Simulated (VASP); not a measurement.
# K2CrBr4 (P1) in VASP: single point with PBE

Aim: the single point of K2CrBr4 with PBE.

All numbers are computed with VASP 6.6.1; they aren't measurements. Logs are shortened: lines on timing, memory, paths and dates and some standing lists are left out, and cuts for length are marked.

## (1) The cell of the first run

The typed cell holds 7 atoms: a = 5.254 Å, b = 5.248 Å, c = 8.980 Å, α = 72.67°, β = 72.26°, γ = 89.83°.

## (2) Single point, PBE, collinear spin

INCAR

```
  ALGO = Normal
  EDIFF = 1E-6
  ENCUT = 520
  GGA = PE
  ISIF = 2
  ISMEAR = 1
  ISPIN = 2
  LASPH = T
  LCHARG = F
  LMAXMIX = 4
  LORBIT = 11
  LREAL = F
  LWAVE = F
  MAGMOM = 0 0 3.4 0 0 -0.5 -0.5
  NBANDS = 42
  NELECT = 56.0
  NELM = 150
  PREC = Accurate
  SIGMA = 0.0574
```

KPOINTS

```
Automatic mesh
0
Gamma
  4 4 3
  0.5 0.5 0.5
```

POSCAR

```
K2CrBr4
1.0
    0.0078100000      5.2533960000     -0.0327360000
    5.2477240000      0.0078100000     -0.0138590000
    2.6490170000      2.6808000000     -8.1507600000
K Cr Br
2 1 4
Direct
    0.3969880000      0.3506230000      0.2587450000
    0.0012550000      0.9953670000      0.9931900000
    0.6481590000      0.6620530000      0.7060320000
    0.6877190000      0.1595220000      0.6821860000
    0.1722450000      0.6508870000      0.6898200000
    0.3671090000      0.8559910000      0.2788280000
    0.8453520000      0.3643940000      0.2981160000
```

Potentials or basis: VASP PAW PBE potentials, release 64 (K_sv, Cr_pv, Br).

Started as:

```bash
$ cat potpaw_PBE.64/K_sv/POTCAR potpaw_PBE.64/Cr_pv/POTCAR potpaw_PBE.64/Br/POTCAR > POTCAR
$ mpirun -np 1 vasp_std > vasp.out
```

OUTCAR:

```text
EDIFF = 1E-6
   ENCUT = 520
   GGA = PE
   ISIF = 2
   ISMEAR = 1
   ISPIN = 2
   LASPH = T
   LORBIT = 11
   LREAL = F
   NELECT = 56.0
   NELM = 150
   PREC = Accurate

 ion  position               nearest neighbor table
   1  0.397  0.351  0.259-   7 2.49   6 2.55   6 2.71   7 2.81
   2  0.001  0.995  0.993-
   3  0.648  0.662  0.706-   5 2.55   4 2.56   4 2.71   5 2.71
   4  0.688  0.160  0.682-   3 2.56   3 2.71
   5  0.172  0.651  0.690-   3 2.55   3 2.71
   6  0.367  0.856  0.279-   1 2.55   1 2.71
   7  0.845  0.364  0.298-   1 2.49   1 2.81

  LATTYP: Found a triclinic cell.
 ALAT       =    11.5477757832
 B/A-ratio  =     0.4549364223
 C/A-ratio  =     0.4544379983
 COS(alpha) =     0.0029913033
 COS(beta)  =     0.2255549096
 COS(gamma) =     0.6743491280

  Lattice vectors:

 A1 = (  -2.6143270000,  -7.8338020000,  -8.0714290000)
 A2 = (  -0.0078100000,  -5.2533960000,   0.0327360000)
 A3 = (  -5.2477240000,  -0.0078100000,   0.0138590000)

Analysis of symmetry for initial positions (statically):
=====================================================================
 Subroutine PRICEL returns:
 Original cell was already a primitive cell.

 Routine SETGRP: Setting up the symmetry group for a
 triclinic supercell.

 Subroutine GETGRP returns: Found  1 space group operations
 (whereof  1 operations were pure point group operations)
 out of a pool of  2 trial point group operations.

The static configuration has the point symmetry C_1 .

Analysis of symmetry for dynamics (positions and initial velocities):
=====================================================================
 Subroutine PRICEL returns:
 Original cell was already a primitive cell.

 Routine SETGRP: Setting up the symmetry group for a
 triclinic supercell.

 Subroutine GETGRP returns: Found  1 space group operations
 (whereof  1 operations were pure point group operations)
 out of a pool of  2 trial point group operations.

The dynamic configuration has the point symmetry C_1 .

Analysis of structural, dynamic, and magnetic symmetry:
=====================================================================
 Subroutine PRICEL returns:
 Original cell was already a primitive cell.

 Routine SETGRP: Setting up the symmetry group for a
 triclinic supercell.

 Subroutine GETGRP returns: Found  1 space group operations
 (whereof  1 operations were pure point group operations)
 out of a pool of  2 trial point group operations.

The overall configuration has the point symmetry C_1 .

 Subroutine INISYM returns: Found  1 space group operations
 (whereof  1 operations are pure point group operations),
 and found     1 'primitive' translations

----------------------------------------------------------------------------------------

                                     Primitive cell

  volume of cell :     224.0503

  direct lattice vectors                    reciprocal lattice vectors
     0.007810000  5.253396000 -0.032736000    -0.000118296  0.190743929  0.062697584
     5.247724000  0.007810000 -0.013859000     0.190722439  0.000102927  0.062019113
     2.649017000  2.680800000 -8.150760000    -0.000323816 -0.000766262 -0.123045212

  length of vectors
     5.253503800  5.247748112  8.979914715     0.200784081  0.200552810  0.123048024

  position of ions in fractional coordinates (direct lattice)
     0.396988000  0.350623000  0.258745000
     0.001255000  0.995367000  0.993190000
     0.648159000  0.662053000  0.706032000
     0.687719000  0.159522000  0.682186000
     0.172245000  0.650887000  0.689820000
     0.367109000  0.855991000  0.278828000
     0.845352000  0.364394000  0.298116000

  ion indices of the primitive-cell ions
   primitive index   ion index
                 1           1
                 2           2
                 3           3
                 4           4
                 5           5
[... 32 lines left out ...]
  0.375000  0.125000  0.166667      2.000000
 -0.375000  0.125000  0.166667      2.000000
 -0.125000  0.125000  0.166667      2.000000
  0.125000  0.375000  0.166667      2.000000
  0.375000  0.375000  0.166667      2.000000
[... 16 lines left out ...]
 -0.375000  0.375000  0.500000      2.000000
 -0.125000  0.375000  0.500000      2.000000
   k-points           NKPTS =     24   k-points in BZ     NKDIM =     24   number of bands    NBANDS=     42
   number of dos      NEDOS =    301   number of ions     NIONS =      7
   total plane-waves  NPLWV = 112000
   dimension x,y,z NGX =    40 NGY =   40 NGZ =   70
   dimension x,y,z NGXF=    80 NGYF=   80 NGZF=  140
   ions per type =               2   1   4
   NGX,Y,Z   is equivalent  to a cutoff of  12.66, 12.67, 12.96 a.u.
   NGXF,Y,Z  is equivalent  to a cutoff of  25.32, 25.34, 25.92 a.u.
 SYSTEM =  unknown system
   PREC   = accura    normal or accurate (medium, high low for compatibility)
   ISTART =      0    job   : 0-new  1-cont  2-samecut
   ICHARG =      2    charge: 1-file 2-atom 10-const
   ISPIN  =      2    spin polarized calculation?
   LNONCOLLINEAR =      F non collinear calculations
   LSORBIT =      F    spin-orbit coupling
   LASPH  =      T    aspherical Exc in radial PAW
   ENCUT  =  520.0 eV  38.22 Ry    6.18 a.u.   9.77  9.76 16.70*2*pi/ulx,y,z
   NELM   =    150;   NELMIN=  2; NELMDL= -5     # of ELM steps
   EDIFF  = 0.1E-05   stopping-criterion for ELM
   LREAL  =      F    real-space projection
   EDIFFG = 0.1E-04   stopping-criterion for IOM
   NSW    =      0    number of steps for IOM
   IBRION =     -1    ionic relax: 0-MD 1-quasi-New 2-CG
   NFREE  =      0    steps in history (QN), initial steepest desc. (CG)
   ISIF   =      2    stress and relaxation
   ISYM   =      2    0-nonsym 1-usesym 2-fastsym
   POTIM  = 0.5000    time-step for ionic-motion
   TEBEG  =    0.0;   TEEND  =   0.0 temperature during run
   PSTRESS=    0.0 pullay stress
   NELECT =      56.0000    total number of electrons
   NUPDOWN=      -1.0000    fix difference up-down
   EMIN   =  10.00;   EMAX   =-10.00  energy-range for DOS
   EFERMI =   0.00;   METHOD = LEGACY
   ISMEAR =     1;   SIGMA  =   0.06  broadening in eV -4-tet -1-fermi 0-gaus
   EFERMI_NEDOS =   21; number of points for ismear=-14 and -15
   IALGO  =     38    algorithm
   IMIX   =      4    mixing-type and parameters
     AMIX     =   0.40;   BMIX     =  1.00
     AMIX_MAG =   1.60;   BMIX_MAG =  1.00
  volume/ion in A,a.u.               =      32.01       216.00
  Fermi-wavevector in a.u.,A,eV,Ry     =   1.031230  1.948743 14.468926  1.063436
  Thomas-Fermi vector in A             =   2.165368
   LORBIT       =     11    0 simple, 1 ext, 2 COOP (PROOUT), +10 PAW based schemes
   GGA     = PE    functional components
   LHFCALC =     F    Hartree Fock is set to
   AEXX    =    0.0000 exact exchange contribution
   IVDW    =     0    specifies the selected vdW correction
   LEPSILON=     F    determine dielectric tensor
   LRPA    =     F    only Hartree local field effects (RPA)
 spin polarized calculation
 Methfessel and Paxton  Order N= 1 SIGMA  =   0.06
  energy-cutoff  :      520.00
  volume of cell :      224.05
 maximum number of plane-waves:      6047
   NGX = 19   NGY = 19   NGZ = 33

 number of electron      56.0000002 magnetization       1.9992364

 Free energy of the ion-electron system (eV)
  ---------------------------------------------------
  ext. energy  EPLUGINS =         0.00000000
  ---------------------------------------------------
  free energy    TOTEN  =       -22.54933516 eV

  energy without entropy =      -22.54534107  energy(sigma->0) =      -22.54800379

 E-fermi :  -0.4166     XC(G=0):  -7.5789

 val. band max:       -0.4182655425   @ k =   0.1250   0.3750   0.1667
 cond. band min:      -0.4114418393   @ k =   0.1250   0.1250   0.5000
 fundamental gap:      0.0068237032
 Fermi energy:        -0.4165554433

 spin component 1

 k-point     1 :       0.1250    0.1250    0.1667
  band No.  band energies     occupation
      1     -44.5859      1.00000
      2     -44.5807      1.00000
      3     -44.4481      1.00000
      4     -28.2279      1.00000
      5     -27.6072      1.00000
      6     -14.5290      1.00000
[... 1021 lines left out ...]
     39       7.5021      0.00000
     40       7.8650      0.00000
 Fermi energy:        -0.4165554433

 spin component 2

 k-point     1 :       0.1250    0.1250    0.1667
  band No.  band energies     occupation
      1     -41.0820      1.00000
      2     -41.0650      1.00000
      3     -40.4812      1.00000
      4     -28.2288      1.00000
      5     -27.6700      1.00000
      6     -14.7573      1.00000
[... 1021 lines left out ...]
     39       7.8147      0.00000
     40       8.0085      0.00000
 [bands above 40 left out]

------------------------ aborting loop because EDIFF is reached ----------------------------------------

  FORCE on cell =-STRESS in cart. coord.  units (eV):
  Direction    XX          YY          ZZ          XY          YZ          ZX
  --------------------------------------------------------------------------------------
  -------------------------------------------------------------------------------------
  Total       -3.7638927     -3.2357355    -10.4323902      0.4883732     -0.8347441      0.1406985
  in kB      -26.9154949    -23.1386570    -74.6017401      3.4923438     -5.9692322      1.0061313
  external PRESSURE =     -41.5519640 kB  Pullay stress =       0.0000000 kB

 VOLUME and BASIS-vectors are now :
 -----------------------------------------------------------------------------
  energy-cutoff  :      520.00
  volume of cell :      224.05
      direct lattice vectors                 reciprocal lattice vectors
     0.007810000  5.253396000 -0.032736000    -0.000118296  0.190743929  0.062697584
     5.247724000  0.007810000 -0.013859000     0.190722439  0.000102927  0.062019113
     2.649017000  2.680800000 -8.150760000    -0.000323816 -0.000766262 -0.123045212

 POSITION                                       TOTAL-FORCE (eV/Angst)
 -----------------------------------------------------------------------------------
      2.52849      2.78192     -2.12682         0.932401     -2.290280      0.491457
      7.85440      2.67691     -8.10909         0.033079      0.100030     -0.028735
      5.34962      5.30294     -5.78509         0.080423     -0.105912      0.321339
      2.64962      5.44291     -5.58506        -0.040188      0.036802     -0.135826
      5.24437      2.75922     -5.63722        -0.067369      0.059816     -0.150467
      5.23349      2.68274     -2.29654        -1.239612     -0.153889     -0.099363
      2.70856      5.24300     -2.46260         0.301265      2.353433     -0.398404
 -----------------------------------------------------------------------------------
    total drift:                               -0.000146     -0.000377     -0.000283

  FREE ENERGIE OF THE ION-ELECTRON SYSTEM (eV)
  ---------------------------------------------------
  free  energy   TOTEN  =       -22.5493351592 eV

  energy  without entropy=      -22.5453410656  energy(sigma->0) =      -22.54800379

 total charge

# of ion       s       p       d       tot
------------------------------------------
    1        1.983   5.596   0.100   7.679
    2        1.950   5.562   0.010   7.521
    3        0.170   6.090   3.958  10.219
    4        1.611   3.123   0.013   4.747
    5        1.608   3.140   0.011   4.758
    6        1.629   3.131   0.009   4.769
    7        1.631   3.125   0.010   4.766
--------------------------------------------------
tot         10.582  29.767   4.111  44.459

 magnetization (x)

# of ion       s       p       d       tot
------------------------------------------
    1       -0.000  -0.040  -0.004  -0.045
    2        0.000  -0.001  -0.000  -0.001
    3        0.047   0.015   3.514   3.576
    4       -0.009  -0.232   0.005  -0.237
    5       -0.007  -0.184   0.005  -0.186
    6       -0.018  -0.467  -0.001  -0.485
    7       -0.019  -0.485  -0.001  -0.505
--------------------------------------------------
tot         -0.005  -1.394   3.517   2.118
```

Wall time 6.2 min (1 thread of Intel Xeon 6975P-C (Granite Rapids), shared host); peak memory 0.62 GiB.

What came out:

```yaml
Free_energy: -22.5493 eV
Largest_force: 2.521 eV/Å
Net_moment: 2.00 μB per cell
Site_moments: K -0.04, -0.00; Cr +3.58; Br -0.24, -0.19, -0.48, -0.51 μB
Valence_electrons_inside_the_program's_atomic_spheres: K 7.68, 7.52; Cr 10.22; Br 4.75, 4.76, 4.77 (each value once)
```

Forces on the atoms (eV/Å):
```
K    0.932 -2.290  0.491
K    0.033  0.100 -0.029
Cr   0.080 -0.106  0.321
Br  -0.040  0.037 -0.136
Br  -0.067  0.060 -0.150
Br  -1.240 -0.154 -0.099
Br   0.301  2.353 -0.398
```

Caveat: the cell carries a net charge on a neutralising background, which shifts energy and pressure; the cell is charged against a uniform background, so pressure and absolute levels hang on convention; semilocal functionals often make such compounds metallic where correlation or magnetic order opens a gap, which also shifts bond lengths; forces of over 1 eV/Å act on the atoms, so gaps and moduli don't describe the material at rest.
